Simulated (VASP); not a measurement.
ScTiN2: relaxation of cell and atoms with PBE

The system is ScTiN2.

```
Sc Ti N
1.0
     3.92616    0.00000    0.00000
     0.00000    3.92616    0.00000
     0.00000    0.00000    3.03446
Sc Ti N
1 1 2
Direct
  0.50000 0.50000 0.50000
  0.00000 0.00000 0.00000
  0.50000 0.00000 0.00000
  0.00000 0.50000 0.00000
```

The cell was generated, and may not be a known phase.

| Property | Result |
| --- | --- |
| Program | VASP 6.6.1 |
| Task | relaxation of cell and atoms |
| Functional | PBE |
| Potentials or basis | VASP PAW PBE potentials, release 64 (Sc_sv, Ti_sv, N) |
| Cutoff | 600 eV |
| k mesh | 12 × 12 × 16 |
| Occupations | gaussian, width 0.1 eV |
| Spin | no spin polarisation |
| Dipole correction | no |
| Further INCAR settings | ALGO = Normal; EDIFF = 1e-07; IBRION = 2; EDIFFG = -0.01; NSW = 100; ISIF = 3 |

```json
{"Relaxed volume": "11.74 Å³/atom", "Relaxed cell": "a = 3.928 Å, b = 3.928 Å, c = 3.044 Å, α = 90.00°, β = 90.00°, γ = 90.00°", "Space group after relaxing (to 0.1 Å)": "P4/mmm (No. 123)", "Energy gained by relaxing": "0.1 meV/atom", "Ionic steps": "5", "Pressure after relaxing": "0.0 GPa", "Band gap on the k mesh": "zero (an odd number of electrons rules out a gap without spin polarisation)"}
```

The path:
```csv
step,energy change (eV),largest force (eV/Å),pressure (GPa),volume (Å³)
1,0.0000,0.0000,0.54,46.78
2,-0.0003,0.0000,-0.39,47.04
3,-0.0004,0.0000,-0.11,46.96
4,-0.0004,0.0000,0.06,46.96
5,-0.0004,0.0000,0.00,46.96
```

Final structure:
```cif
data_structure
_symmetry_space_group_name_H-M 'P 1'
_symmetry_Int_Tables_number 1
_cell_length_a 3.9280
_cell_length_b 3.9280
_cell_length_c 3.0437
_cell_angle_alpha 90.000
_cell_angle_beta 90.000
_cell_angle_gamma 90.000
_cell_volume 46.96
loop_
_atom_site_label
_atom_site_type_symbol
_atom_site_fract_x
_atom_site_fract_y
_atom_site_fract_z
_atom_site_occupancy
Sc1 Sc 0.50000 0.50000 0.50000 1
Ti1 Ti 0.00000 0.00000 0.00000 1
N1 N 0.50000 0.00000 0.00000 1
N2 N 0.00000 0.50000 0.00000 1
```

Levels at points of the mesh, in eV from the Fermi level:
```
           k point  band 15  band 16  band 17  band 18  band 19  band 20
(0.00, 0.00, 0.00)    -0.13    -0.13     0.06     0.11     0.78     1.73
(0.50, 0.00, 0.00)    -1.56    -1.38    -1.01     1.22     2.19     2.97
(0.50, 0.50, 0.00)    -2.22    -1.08    -0.82     1.38     3.61     3.61
(0.00, 0.00, 0.50)    -0.08    -0.08     0.36     0.36     1.44     2.52
(0.50, 0.00, 0.50)    -1.92    -0.99    -0.44     2.26     2.75     3.29
(0.50, 0.50, 0.50)    -3.85     0.24     0.51     2.78     2.78     2.93
```

Run time: 13 min on 1 thread of Oxide Virtual Turin-like Processor, on a shared host, peak memory 0.4 GiB.

Caveat: an odd number of electrons without spin polarisation forces a metal; a magnetic or distorted state may lie lower.
